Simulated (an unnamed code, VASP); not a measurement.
Two plane-wave programs on Pb

```
Pb
1.0
     3.75840    0.00000    0.00000
    -1.87920    3.25487    0.00000
     0.00000    0.00000    5.59000
Pb
2
Direct
  0.33333 0.66667 0.25000
  0.66667 0.33333 0.75000
```

Change from the starting cell: strain +0.080 along x and y, +0.000 along z, atoms carried along.

Alike in both runs: task single point; functional PBEsol; k mesh 18 × 18 × 10; occupations gaussian, width 0.15 eV; no spin polarisation.

|  | VASP | unnamed code |
| --- | --- | --- |
| version | VASP 6.6.1 | unnamed code |
| potentials or method | VASP PAW PBE potentials, release 64 (Pb_d) | scalar-relativistic, plane waves, PAW |
| plane-wave cutoff (eV) | 520 | 420 |
| valence electrons in the cell | 28 | 28 |

```csv
,VASP,unnamed code,unnamed code less VASP
gap on the k mesh at the Fermi level (eV),none,none,-
pressure (GPa),-4.3,-4.3,-0.02
"traceless stress, the component that is largest in VASP (GPa)",1.42,1.40,-0.019
```

VASP's potentials were made for PBE, not for PBEsol. A gap of «none» marks a metal or a gap that the smearing closes.

Spin-orbit coupling is off throughout.

Time and hardware:

- unnamed code: 15 s of wall time on 1 thread of an Arm Neoverse V1, started by `dft run input.yaml --threads 1 --pin off --max-ram 2560MiB --backend cpu --events-out ev --progress --plain --runs-dir out`.

Each time is that of a single run on a shared host, so it is rough. A run may also have computed things that aren't shown. The unnamed code was a development build. These times show the scale of the cost.
